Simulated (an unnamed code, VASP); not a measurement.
**BN: VASP beside the unnamed code**

```
B N
1.0
     2.57967    0.00000    0.00000
    -1.28984    2.15498    0.00000
     0.00000    0.00000    5.78079
B N
2 2
Direct
  0.33989 0.67978 0.25000
  0.66011 0.32022 0.75000
  0.32453 0.64905 0.75000
  0.67547 0.35095 0.25000
```

Change from the starting cell: normal strain along x +0.0367, normal strain along z -0.1100.

Alike in both runs: functional LDA; k mesh 12 × 12 × 4; occupations gaussian, width 0.05 eV; no spin polarisation.

The unnamed code relaxed the structure, and its values are those at the end. VASP's run is a single point on that final structure, the one shown.

|  | VASP | unnamed code |
| --- | --- | --- |
| version | VASP 6.6.1 | unnamed code |
| potentials or method | VASP PAW LDA potentials, release 64 (B, N), cutoff 520 eV | scalar-relativistic, plane waves, PAW |
| valence electrons in the cell | 16 | 16 |

```tsv
	VASP	unnamed code	unnamed code less VASP
gap on the k mesh at the Fermi level (eV)	3.72	3.73	+0.012
least direct gap on the mesh (eV)	3.83	3.84	+0.010
pressure (GPa)	-11.0	-11.6	-0.63
```

LDA's correlation is that of Perdew and Zunger in VASP and of Perdew and Wang (1992) in the unnamed code. The unnamed code's warnings: stress scf threshold loose.

Cost of the runs:

- unnamed code: 8.5 s of wall time on 1 thread of an Intel Xeon 6975P-C (Granite Rapids), started by `dft run input.yaml --threads 1 --pin off --max-ram 2048MiB --backend cpu --events-out ev --progress --plain --runs-dir out`.

Each run was timed once on a host shared with other jobs, which can slow it. The unnamed code's time covers its whole relaxation, of 5 steps. The unnamed code was a development build.
